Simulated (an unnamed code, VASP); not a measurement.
One calculation of Ag, two programs

```
Ag
1.0
     2.90370    0.00000    0.00000
    -1.45185    2.51467    0.00000
     0.00000    0.00000    4.74785
Ag
2
Direct
  0.33333 0.66667 0.25000
  0.66667 0.33333 0.75000
```

Alike in both runs: functional r2SCAN; k mesh 18 × 18 × 10; occupations gaussian, width 0.1 eV; no spin polarisation.

The unnamed code relaxed the structure, and its values are those at the end. VASP's run is a single point on that final structure, the one shown.

|  | VASP | unnamed code |
| --- | --- | --- |
| version | VASP 6.6.1 | unnamed code |
| potentials or method | VASP PAW PBE potentials, release 64 (Ag) | scalar-relativistic, plane waves, PAW |
| plane-wave cutoff (eV) | 520 | 500 |
| valence electrons in the cell | 22 | 38 |

The unnamed code gave:

| Quantity | Value |
| --- | --- |
| gap on the k mesh at the Fermi level (eV) | none |
| pressure (GPa) | 0.0 |

Q: Which values does VASP return?

A: gap on the k mesh at the Fermi level (eV): none; pressure (GPa): 0.1.

VASP's potentials were made for PBE, not for r2SCAN. A gap of «none» marks a metal or a gap that the smearing closes. With one functional, cell and mesh, what is left measures potentials, basis and numerics. VASP's potentials hold 22 valence electrons a cell and the unnamed code's 38, so a difference there can come from the potentials and not from the codes.

Time and hardware:

- unnamed code: 70 s of wall time on 1 thread of an Intel Xeon Platinum 8488C (Sapphire Rapids), started by `dft run input.yaml --threads 1 --pin off --max-ram 2560MiB --backend cpu --events-out ev --progress --plain --runs-dir out`.

Each time is that of a single run on a shared host, so it is rough. The unnamed code's time covers its whole relaxation, of 5 steps. The unnamed code was a development build. These times show the scale of the cost.
